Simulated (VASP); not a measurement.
Wanted: the native input for a VASP 6.6.1 run.

| Quantity | Value |
| --- | --- |
| Task | single point |
| Functional | PBE |
| Potentials or basis | VASP PAW PBE potentials, release 64 (Cd, F) |
| Cutoff | 520 eV |
| k mesh | 8 × 8 × 8 |
| Occupations | fermi-dirac, width 0.02 eV |
| Spin | no spin polarisation |
| Dipole correction | no |
| Further INCAR settings | ALGO = Normal; EDIFF = 1e-07; NBANDS = 20 |

The structure of CdF2 lies in POSCAR:

```
CdF2
1.0
    0.0000000000      2.6941776783      2.6672359015
    2.6941776783      0.0000000000      2.6672359015
    2.6941776783      2.6941776783      0.0000000000
Cd F
1 2
Direct
    0.0000000000      0.0000000000      0.0000000000
    0.2500000000      0.2500000000      0.2500000000
    0.7500000000      0.7500000000      0.7500000000
```

This cell differs from its parent crystal: uniaxial z strain -1.0%.

One way to write it, as run:

INCAR

```
ALGO = Normal
EDIFF = 1E-7
ENCUT = 520
GGA = PE
ISIF = 2
ISMEAR = -1
LASPH = T
LCHARG = F
LREAL = F
LWAVE = F
NBANDS = 20
NELM = 100
PREC = Accurate
SIGMA = 0.02
```

KPOINTS

```
k-points
0
Gamma
  8 8 8
```

Potentials or basis: VASP PAW PBE potentials, release 64 (Cd, F).

Run with:

```console
$ cat potpaw_PBE.64/Cd/POTCAR potpaw_PBE.64/F/POTCAR > POTCAR
$ mpirun -np 1 vasp_std > vasp.out
```

Results of the run:

| Item | Value |
| --- | --- |
| Pressure | 7.4 GPa |
| Band gap on the k mesh | 3.10 eV (least direct gap 3.58 eV) |

Caveat: the cell differs from its parent crystal (uniaxial z strain -1.0%); the cell stands under pressure.

Wall time 18 s on 1 thread of AMD EPYC 9R45 96-Core Processor (Zen 5) (shared host), peak memory 0.15 GiB.
